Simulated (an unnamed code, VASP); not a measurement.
## TaNbZn2 in VASP and in the unnamed code

The input INCAR:

```
  PREC = Accurate
  ENCUT = 520
  EDIFF = 1E-6
  ISMEAR = 0
  SIGMA = 0.1
  LREAL = False
  LASPH = True
  NELM = 80
  ALGO = Fast
  ISIF = 2
  LWAVE = False
  LCHARG = False
  NBANDS = 32
```

KPOINTS

```
Automatic mesh
0
Gamma
  12 12 12
```

File POSCAR:

```
TaNbZn2
1.0
    4.0182012000      0.0000000000      0.0000000000
    0.0000000000      4.0182012000      0.0000000000
    0.0000000000      0.0000000000      3.9938572000
Ta Nb Zn
1 1 2
Direct
    0.0000000000      0.0000000000      0.0000000000
    0.5000000000      0.5000000000      0.0000000000
    0.0000000000      0.5000000000      0.5000000000
    0.5000000000      0.0000000000      0.5000000000
```

Input for the unnamed code:

```yaml
crystal:
  lattice:
    - [4.0182012, 0.0, 0.0]
    - [0.0, 4.0182012, 0.0]
    - [0.0, 0.0, 3.9938572]
  atoms:
    - { symbol: Ta, position: [0.0, 0.0, 0.0] }
    - { symbol: Nb, position: [0.5, 0.5, 0.0] }
    - { symbol: Zn, position: [0.0, 0.5, 0.5] }
    - { symbol: Zn, position: [0.5, 0.0, 0.5] }
basis:
  ecutwfc: 420
kpoints:
  mp_grid: { grid: [12, 12, 12] }
  band_path:
    path:
      - [[0.0, 0.0, 0.0], [0.0, 0.5, 0.0], [0.5, 0.5, 0.0], [0.0, 0.0, 0.0], [0.0, 0.0, 0.5], [0.0, 0.5, 0.5], [0.5, 0.5, 0.5], [0.0, 0.0, 0.5]]
      - [[0.0, 0.5, 0.0], [0.0, 0.5, 0.5]]
      - [[0.5, 0.5, 0.0], [0.5, 0.5, 0.5]]
    npoints: 14
hamiltonian:
  xc: lda
scf:
  occupations: { method: gaussian, width: 0.1 }
  n_extra_bands: 10
output:
  forces: true
  stress: true
  eigenvalues: true
  populations: true
  dos: { projected: true, de: 0.02, nscf_kmesh: { grid: [15, 15, 15] } }
  bader: true
  write_density: true
  write_potential: true
  elf: true
  volumetric_format: npy
```

Alike in both runs: task single point; functional LDA; k mesh 12 × 12 × 12; occupations gaussian, width 0.1 eV; no spin polarisation.

```csv
,VASP,unnamed code
version,VASP 6.6.1,unnamed code
potentials or method,"VASP PAW LDA potentials, release 64 (Ta_pv, Nb_sv, Zn)","scalar-relativistic, plane waves, PAW"
plane-wave cutoff (eV),520,420
valence electrons in the cell,48,50
```

```tsv
	VASP	unnamed code	unnamed code less VASP
gap on the k mesh at the Fermi level (eV)	none	none	-
pressure (GPa)	-10.0	-10.5	-0.47
traceless stress, the component that is largest in VASP (GPa)	0.13	0.06	-0.070
```

LDA's correlation is that of Perdew and Zunger in VASP and of Perdew and Wang (1992) in the unnamed code. A gap of «none» marks a metal or a gap that the smearing closes. VASP's potentials hold 48 valence electrons a cell and the unnamed code's 50, so a difference there can come from the potentials and not from the codes.

Neither program's run includes spin-orbit coupling.

Cost of the runs:

|  | VASP | unnamed code |
| --- | --- | --- |
| wall time | not given | 54 s |
| run on | 1 core | 1 thread |
| processor | AMD EPYC 7R13 | Intel Xeon 6975P-C (Granite Rapids) |
| launch command | `mpirun -np 1 vasp_std > vasp.out` | `dft run input.yaml --threads 1 --pin off --max-ram 3072MiB --backend cpu --events-out ev --progress --plain --runs-dir out` |

Each run was timed once on a shared host, so it is rough. A run may also have computed things that aren't shown. The unnamed code was a development build. These times show the scale of the cost.
